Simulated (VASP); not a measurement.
# MgS (I4/mmm) in VASP: single point with PBE

Aim: the single point of MgS with PBE.

Program: VASP 6.6.1. These are calculated values, not measurements. Logs are shortened: lines on timing, memory, paths and dates and some standing lists are left out, and cuts for length are marked.

## 1. The cell of the first run

It takes space group I4/mmm (No. 139, tetragonal). The conventional cell has a = 3.941 Å, b = 3.941 Å, c = 5.049 Å, α = 90.00°, β = 90.00°, γ = 90.00°. Within 3.3 Å of Mg (site symmetry 4/mmm) lie 6 S at 2.52 to 2.79 Å. S (site symmetry 4/mmm) has 6 Mg at 2.52 to 2.79 Å within 3.3 Å.

## 2. Single point, PBE

INCAR

```
SYSTEM = MgS
ALGO = Normal ; EDIFF = 1E-6
ENCUT = 600 ; GGA = PE
GGA_COMPAT = .FALSE. ; ISIF = 2
ISMEAR = 0 ; LASPH = .TRUE.
LCHARG = .FALSE. ; LREAL = .FALSE.
LWAVE = .FALSE. ; NBANDS = 16
NELM = 120 ; PREC = Accurate
SIGMA = 0.02
```

KPOINTS

```
k-points
0
G
  8 8 6
  0 0 0
```

POSCAR

```
MgS
1.0
    3.9414296000      0.0000000000      0.0000000000
    0.0000000000      3.9414296000      0.0000000000
    0.0000000000      0.0000000000      5.0486545459
Mg S
2 2
Direct
    0.0000000000      0.0000000000      0.0000000000
    0.5000000000      0.5000000000      0.5000000000
    0.5000000000      0.5000000000      0.0000000000
    0.0000000000      0.0000000000      0.5000000000
```

Potentials or basis: VASP PAW PBE potentials, release 64 (Mg, S).

The run is started by

```console
$ cat potpaw_PBE.64/Mg/POTCAR potpaw_PBE.64/S/POTCAR > POTCAR
$ mpirun -np 1 vasp_std > vasp.out
```

OUTCAR:

```text
SYSTEM = MgS
   EDIFF = 1E-6
   ENCUT = 600
   GGA = PE
   ISIF = 2
   ISMEAR = 0
   LASPH = .TRUE.
   LREAL = .FALSE.
   NELM = 120
   PREC = Accurate

 ion  position               nearest neighbor table
   1  0.000  0.000  0.000-   4 2.52   4 2.52   3 2.79   3 2.79   3 2.79   3 2.79
   2  0.500  0.500  0.500-   3 2.52   3 2.52   4 2.79   4 2.79   4 2.79   4 2.79
   3  0.500  0.500  0.000-   2 2.52   2 2.52   1 2.79   1 2.79   1 2.79   1 2.79
   4  0.000  0.000  0.500-   1 2.52   1 2.52   2 2.79   2 2.79   2 2.79   2 2.79

  LATTYP: Found a simple tetragonal cell.
 ALAT       =     3.9414296000
 C/A-ratio  =     1.2809196303

  Lattice vectors:

 A1 = (   3.9414296000,   0.0000000000,   0.0000000000)
 A2 = (   0.0000000000,   3.9414296000,   0.0000000000)
 A3 = (   0.0000000000,   0.0000000000,   5.0486545459)

Analysis of symmetry for initial positions (statically):
=====================================================================
 Subroutine PRICEL returns following result:

  LATTYP: Found a body centered tetragonal cell.
 ALAT       =     3.9414296000
 C/A-ratio  =     1.2809196303

  Lattice vectors:

 A1 = (  -1.9707148000,  -1.9707148000,  -2.5243272730)
 A2 = (   1.9707148000,   1.9707148000,  -2.5243272729)
 A3 = (   1.9707148000,  -1.9707148000,   2.5243272729)

   2 primitive cells build up your supercell.

 Routine SETGRP: Setting up the symmetry group for a
 simple tetragonal supercell.

 Subroutine GETGRP returns: Found 16 space group operations
 (whereof 16 operations were pure point group operations)
 out of a pool of 16 trial point group operations.

The static configuration has the point symmetry D_4h.

Analysis of symmetry for dynamics (positions and initial velocities):
=====================================================================
 Subroutine PRICEL returns following result:

  LATTYP: Found a body centered tetragonal cell.
 ALAT       =     3.9414296000
 C/A-ratio  =     1.2809196303

  Lattice vectors:

 A1 = (  -1.9707148000,  -1.9707148000,  -2.5243272730)
 A2 = (   1.9707148000,   1.9707148000,  -2.5243272729)
 A3 = (   1.9707148000,  -1.9707148000,   2.5243272729)

   2 primitive cells build up your supercell.

 Routine SETGRP: Setting up the symmetry group for a
 simple tetragonal supercell.

 Subroutine GETGRP returns: Found 16 space group operations
 (whereof 16 operations were pure point group operations)
 out of a pool of 16 trial point group operations.

The dynamic configuration has the point symmetry D_4h.

 Subroutine INISYM returns: Found 16 space group operations
 (whereof 16 operations are pure point group operations),
 and found     2 'primitive' translations

----------------------------------------------------------------------------------------

                                     Primitive cell

  volume of cell :      39.2151

  direct lattice vectors                    reciprocal lattice vectors
    -1.970714800 -1.970714800 -2.524327273     0.000000000 -0.253715048 -0.198072574
     1.970714800  1.970714800 -2.524327273     0.253715048  0.000000000 -0.198072574
     1.970714800 -1.970714800  2.524327273     0.253715048 -0.253715048  0.000000000

  length of vectors
     3.760274169  3.760274169  3.760274169     0.321875861  0.321875861  0.358807262

  position of ions in fractional coordinates (direct lattice)
     0.000000000  0.000000000  0.000000000
     0.500000000  0.500000000  0.000000000

  ion indices of the primitive-cell ions
   primitive index   ion index
                 1           1
                 2           4

----------------------------------------------------------------------------------------

 KPOINTS: k-points

Automatic generation of k-mesh.
 Grid dimensions read from file:
 generate k-points for:    8    8    6

 Generating k-lattice:

  Cartesian coordinates                     Fractional coordinates (reciprocal lattice)
     0.031714381  0.000000000  0.000000000     0.125000000  0.000000000  0.000000000
     0.000000000  0.031714381  0.000000000     0.000000000  0.125000000  0.000000000
     0.000000000  0.000000000  0.033012096     0.000000000  0.000000000  0.166666667

  Length of vectors
     0.031714381  0.031714381  0.033012096

  Shift w.r.t. Gamma in fractional coordinates (k-lattice)
     0.000000000  0.000000000  0.000000000

 Subroutine IBZKPT returns following result:
 ===========================================

 Found     60 irreducible k-points:

 Following reciprocal coordinates:
            Coordinates               Weight
  0.000000  0.000000  0.000000      1.000000
  0.125000  0.000000  0.000000      4.000000
  0.250000  0.000000  0.000000      4.000000
  0.375000  0.000000  0.000000      4.000000
  0.500000  0.000000  0.000000      2.000000
  0.125000  0.125000  0.000000      4.000000
[... 16 lines left out ...]
  0.375000  0.125000  0.166667     16.000000
  0.500000  0.125000  0.166667      8.000000
 [... further k-points ...]
   k-points           NKPTS =     60   k-points in BZ     NKDIM =     60   number of bands    NBANDS=     16
   number of dos      NEDOS =    301   number of ions     NIONS =      4
   total plane-waves  NPLWV =  40960
   dimension x,y,z NGX =    32 NGY =   32 NGZ =   40
   dimension x,y,z NGXF=    64 NGYF=   64 NGZF=   80
   ions per type =               2   2
   NGX,Y,Z   is equivalent  to a cutoff of  13.50, 13.50, 13.17 a.u.
   NGXF,Y,Z  is equivalent  to a cutoff of  26.99, 26.99, 26.34 a.u.
 SYSTEM =  MgS
   PREC   = accura    normal or accurate (medium, high low for compatibility)
   ISTART =      0    job   : 0-new  1-cont  2-samecut
   ICHARG =      2    charge: 1-file 2-atom 10-const
   ISPIN  =      1    spin polarized calculation?
   LNONCOLLINEAR =      F non collinear calculations
   LSORBIT =      F    spin-orbit coupling
   LASPH  =      T    aspherical Exc in radial PAW
   ENCUT  =  600.0 eV  44.10 Ry    6.64 a.u.   7.87  7.87 10.08*2*pi/ulx,y,z
   NELM   =    120;   NELMIN=  2; NELMDL= -5     # of ELM steps
   EDIFF  = 0.1E-05   stopping-criterion for ELM
   LREAL  =      F    real-space projection
   EDIFFG = 0.1E-04   stopping-criterion for IOM
   NSW    =      0    number of steps for IOM
   IBRION =     -1    ionic relax: 0-MD 1-quasi-New 2-CG
   NFREE  =      0    steps in history (QN), initial steepest desc. (CG)
   ISIF   =      2    stress and relaxation
   ISYM   =      2    0-nonsym 1-usesym 2-fastsym
   POTIM  = 0.5000    time-step for ionic-motion
   TEBEG  =    0.0;   TEEND  =   0.0 temperature during run
   PSTRESS=    0.0 pullay stress
   NELECT =      16.0000    total number of electrons
   NUPDOWN=      -1.0000    fix difference up-down
   EMIN   =  10.00;   EMAX   =-10.00  energy-range for DOS
   EFERMI =   0.00;   METHOD = LEGACY
   ISMEAR =     0;   SIGMA  =   0.02  broadening in eV -4-tet -1-fermi 0-gaus
   EFERMI_NEDOS =   21; number of points for ismear=-14 and -15
   IALGO  =     38    algorithm
   IMIX   =      4    mixing-type and parameters
     AMIX     =   0.40;   BMIX     =  1.00
     AMIX_MAG =   1.60;   BMIX_MAG =  1.00
  volume/ion in A,a.u.               =      19.61       132.32
  Fermi-wavevector in a.u.,A,eV,Ry     =   0.963726  1.821179 12.636664  0.928769
  Thomas-Fermi vector in A             =   2.093297
   LORBIT       =      0    0 simple, 1 ext, 2 COOP (PROOUT), +10 PAW based schemes
   GGA     = PE    functional components
   LHFCALC =     F    Hartree Fock is set to
   AEXX    =    0.0000 exact exchange contribution
   IVDW    =     0    specifies the selected vdW correction
   LEPSILON=     F    determine dielectric tensor
   LRPA    =     F    only Hartree local field effects (RPA)
 non-spin polarized calculation
 Gauss-broadening in eV      SIGMA  =   0.02
  energy-cutoff  :      600.00
  volume of cell :       78.43
 maximum number of plane-waves:      2652
 NGX is ok and might be reduce to    32

 number of electron      16.0000001 magnetization

 Free energy of the ion-electron system (eV)
  ---------------------------------------------------
  ext. energy  EPLUGINS =         0.00000000
  ---------------------------------------------------
  free energy    TOTEN  =       -16.76708435 eV

  energy without entropy =      -16.76708435  energy(sigma->0) =      -16.76708435

 E-fermi :   3.0412     XC(G=0):  -9.2386

 val. band max:        2.9564038860   @ k =   0.0000   0.0000   0.0000
 cond. band min:       5.2002582418   @ k =   0.0000   0.0000   0.0000
 fundamental gap:      2.2438543558
 Fermi energy:         3.0411559610

 k-point     1 :       0.0000    0.0000    0.0000
  band No.  band energies     occupation
      1      -9.3106      2.00000
      2      -7.7963      2.00000
      3      -0.7988      2.00000
      4       1.1111      2.00000
      5       1.1111      2.00000
      6       2.4685      2.00000
[... 8 lines left out ...]
     15      12.3938      0.00000
     16      13.5167      0.00000

 k-point     2 :       0.1250    0.0000    0.0000
  band No.  band energies     occupation
      1      -9.2327      2.00000
      2      -7.8132      2.00000
      3      -0.6970      2.00000
      4       0.7403      2.00000
      5       1.1905      2.00000
      6       2.3251      2.00000
[... 8 lines left out ...]
     15      11.6035      0.00000
     16      12.8758      0.00000

 k-point     3 :       0.2500    0.0000    0.0000
  band No.  band energies     occupation
      1      -9.0125      2.00000
      2      -7.8861      2.00000
      3      -0.3984      2.00000
      4       0.1074      2.00000
      5       1.2939      2.00000
      6       1.4180      2.00000
[... 8 lines left out ...]
     15      11.1208      0.00000
     16      12.0758      0.00000
[... 362 lines left out ...]
 k-point    23 :       0.3750    0.1250    0.1667
  band No.  band energies     occupation
      1      -8.5840      2.00000
      2      -8.0646      2.00000
      3      -0.7580      2.00000
      4      -0.1789      2.00000
      5       0.6565      2.00000
      6       1.7051      2.00000
[... 8 lines left out ...]
     15      11.0364      0.00000
     16      11.4958      0.00000

 k-point    24 :       0.5000    0.1250    0.1667
  band No.  band energies     occupation
      1      -8.2878      2.00000
      2      -8.2878      2.00000
      3      -0.6539      2.00000
      4      -0.6539      2.00000
      5       1.1482      2.00000
      6       1.1482      2.00000
[... 8 lines left out ...]
     15      10.9802      0.00000
     16      10.9802      0.00000

 [... further k-points ...]

------------------------ aborting loop because EDIFF is reached ----------------------------------------

  FORCE on cell =-STRESS in cart. coord.  units (eV):
  Direction    XX          YY          ZZ          XY          YZ          ZX
  --------------------------------------------------------------------------------------
  -------------------------------------------------------------------------------------
  Total       -3.3495247     -3.3495247     -0.1246169      0.0000000     -0.0000000      0.0000000
  in kB      -68.4243307    -68.4243307     -2.5456824      0.0000000     -0.0000000      0.0000000
  external PRESSURE =     -46.4647813 kB  Pullay stress =       0.0000000 kB

 VOLUME and BASIS-vectors are now :
 -----------------------------------------------------------------------------
  energy-cutoff  :      600.00
  volume of cell :       78.43
      direct lattice vectors                 reciprocal lattice vectors
     3.941429600  0.000000000  0.000000000     0.253715048  0.000000000  0.000000000
     0.000000000  3.941429600  0.000000000     0.000000000  0.253715048  0.000000000
     0.000000000  0.000000000  5.048654546     0.000000000  0.000000000  0.198072574

 POSITION                                       TOTAL-FORCE (eV/Angst)
 -----------------------------------------------------------------------------------
      0.00000      0.00000      0.00000        -0.000000     -0.000000      0.000000
      1.97071      1.97071      2.52433        -0.000000     -0.000000      0.000000
      1.97071      1.97071      0.00000         0.000000      0.000000     -0.000000
      0.00000      0.00000      2.52433        -0.000000     -0.000000      0.000000
 -----------------------------------------------------------------------------------
    total drift:                                0.000000     -0.000000     -0.000000

  FREE ENERGIE OF THE ION-ELECTRON SYSTEM (eV)
  ---------------------------------------------------
  free  energy   TOTEN  =       -16.7670843506 eV

  energy  without entropy=      -16.7670843506  energy(sigma->0) =      -16.76708435
```

Wall time 55 s (1 thread of Intel Xeon (Emerald Rapids), shared host); peak memory 0.24 GiB.

Results:

* Free energy: -16.7671 eV
* Pressure: -4.6 GPa
* Band gap on the k mesh: 2.24 eV

Stress tensor (GPa, compression positive):
```
-6.84  0.00  0.00
 0.00 -6.84  0.00
 0.00  0.00 -0.25
```

Caveat: the stress differs along the axes, from -7 to -0 GPa.
